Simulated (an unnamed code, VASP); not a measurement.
# VN: VASP beside the unnamed code

File INCAR:

```
ALGO = Normal
EDIFF = 1E-8
ENCUT = 520
GGA = PE
GGA_COMPAT = F
ISIF = 2
ISMEAR = -1
ISPIN = 2
LASPH = T
LCHARG = F
LEFG = T
LMAXMIX = 4
LORBIT = 11
LREAL = F
LWAVE = F
MAGMOM = 1.5 0
NBANDS = 20
NELM = 200
PREC = Accurate
SIGMA = 0.08
```

File KPOINTS:

```
k-points
0
Gamma
  14 14 14
```

Contents of POSCAR:

```
VN
1.0
    0.0000000000      2.0911610095      2.0911610095
    2.0911610095      0.0000000000      2.0911610095
    2.0911610095      2.0911610095      0.0000000000
V N
1 1
Direct
    0.0000000000      0.0000000000      0.0000000000
    0.5000000000      0.5000000000      0.5000000000
```

Input for the unnamed code:

```yaml
crystal:
  lattice:
    - [0.0, 2.0911610095, 2.0911610095]
    - [2.0911610095, 0.0, 2.0911610095]
    - [2.0911610095, 2.0911610095, 0.0]
  atoms:
    - { symbol: V, position: [0.0, 0.0, 0.0], spin: 1.5 }
    - { symbol: "N", position: [0.5, 0.5, 0.5] }
magnetization:
  spin_polarized: true
kpoints:
  mp_grid: { grid: [14, 14, 14] }
scf:
  occupations: { method: fermi_dirac, width: 0.08 }
hamiltonian:
  xc: pbe
  pseudopotentials: { kind: all_electron, datasets: crystal }
output:
  forces: true
  stress: true
  eigenvalues: true
  efg: { contact_densities: true }
```

Change from the starting cell: volume scaled by 1.04, crystal datasets.

Alike in both runs: task electric field gradients; functional PBE; k mesh 14 × 14 × 14; occupations fermi-dirac, width 0.08 eV; collinear spin.

```csv
,VASP,unnamed code
version,VASP 6.6.1,unnamed code
potentials or method,"VASP PAW PBE potentials, release 64 (V_sv, N), cutoff 520 eV","all-electron PAW with datasets made for the crystal, scalar-relativistic"
```

```tsv
	VASP	unnamed code	unnamed code less VASP
pressure (GPa)	-12.6	-13.3	-0.75
net moment per atom (μB)	0.00	0.00	0.000
```

The unnamed code ran all-electron here, and VASP with PAW potentials. The unnamed code's warnings: seeded moment not kept.

Time and hardware:

- unnamed code: 29 s of wall time on 1 thread of an Arm Neoverse V1, started by `dft run input.yaml --threads 1 --pin off --max-ram 3072MiB --backend cpu --events-out ev --progress --plain --runs-dir out`.

Each run was timed once on a host shared with other jobs, which can slow it. A run may also have computed things that aren't shown. The unnamed code was a development build. These times show the scale of the cost.
